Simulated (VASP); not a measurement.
Wanted: the native input for a VASP 6.6.1 run.

* Task: single point
* Functional: PBEsol
* Potentials or basis: VASP PAW PBE potentials, release 64 (Hg, Te)
* Cutoff: 520 eV
* k mesh: 18 × 18 × 18
* Occupations: gaussian, width 0.15 eV
* Spin: no spin polarisation
* Dipole correction: no
* Further INCAR settings: ALGO = Normal; EDIFF = 1e-07; NBANDS = 16

The structure of HgTe lies in POSCAR:

```
HgTe
1.0
    0.0000000000      3.0031502612      3.0031502612
    3.0031502612      0.0000000000      3.0031502612
    3.0031502612      3.0031502612      0.0000000000
Hg Te
1 1
Direct
    0.0000000000      0.0000000000      0.0000000000
    0.5216279239      0.5216279239      0.5216279239
```

This cell differs from its parent crystal: all Te atoms moved +0.225 Å, as atom 2 along Cartesian [1 1 1].

These files were run (other wordings do the same):

INCAR

```
SYSTEM = HgTe
  PREC = Accurate
  ENCUT = 520
  EDIFF = 1E-7
  ISMEAR = 0
  SIGMA = 0.15
  LREAL = .False.
  LASPH = .True.
  NELM = 80
  ALGO = Normal
  ISIF = 2
  LWAVE = .False.
  LCHARG = .False.
  GGA = PS
  NBANDS = 16
```

KPOINTS

```
regular mesh
0
Gamma
  18 18 18
  0 0 0
```

Potentials or basis: VASP PAW PBE potentials, release 64 (Hg, Te).

Run with:

```sh
$ cat potpaw_PBE.64/Hg/POTCAR potpaw_PBE.64/Te/POTCAR > POTCAR
$ mpirun -np 1 vasp_std > vasp.out
```

Results of the run:

```yaml
Pressure: 1.2 GPa
Largest_force: 0.506 eV/Å
Band_gap_on_the_k_mesh: zero (band 9 reaches 5.10 eV, above the bottom of band 10 at 2.58 eV)
```

Caveat: the cell differs from its parent crystal (all Te atoms moved +0.225 Å, as atom 2 along Cartesian [1 1 1]); the PAW data sets were made with another functional, which shifts forces and pressure a little; spin-orbit coupling is left out, which moves the levels of the heavy elements.

It took 13 min on 1 thread of AMD EPYC 7R13, on a shared host, peak memory 0.57 GiB.
